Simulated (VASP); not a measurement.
The system is NaWO3.

```
Na W O
1.0
     3.85000    0.00000    0.00000
     0.00000    3.85000    0.00000
     0.00000    0.00000    3.85000
Na W O
1 1 3
Direct
  0.00000 0.00000 0.00000
  0.50000 0.50000 0.50000
  0.00000 0.50000 0.50000
  0.50000 0.50000 0.00000
  0.50000 0.00000 0.50000
```

Base run:

```yaml
Program: VASP 6.6.1
Functional: LDA
Potentials_or_basis: VASP PAW LDA potentials, release 64 (Na_pv, W_sv, O)
Cutoff: 600 eV
k_mesh: 5 × 5 × 5
Occupations: gaussian, width 0.05 eV
Spin: collinear spin
Starting_moments: "[0.0, 0.5, 0.0, 0.0, 0.0] μB"
Fixed_moment: 0.5 μB
Hubbard_terms: W d U = 1.0 eV
```

Its results: pressure 2.7 GPa; net moment 0.50 μB per cell; site moments Na +0.00; W +0.37; O +0.02 μB.

The run is repeated on the same cell with these changes: fixed moment from 0.5 μB to none; moments at the start from [0.0, 0.5, 0.0, 0.0, 0.0] to [0.0, 1.0, 0.0, 0.0, 0.0]. What comes out?

Pressure 2.5 GPa; net moment 0.19 μB per cell; site moments Na -0.00; W +0.14; O +0.01 μB.

Caveats: the total moment is fixed, so each spin has its own Fermi level and the state may be an excited one (at least some runs).

Of two timed runs behind this (LDA+U single point; inputs of 5 atoms), the shorter needed 25 s of wall time and the longer 27 s, on one MPI rank of Intel Xeon (Emerald Rapids) or Intel Xeon 8481C. Launch command: `mpirun -np 1 vasp_std > vasp.out`. The hosts were shared, so the times are rough.
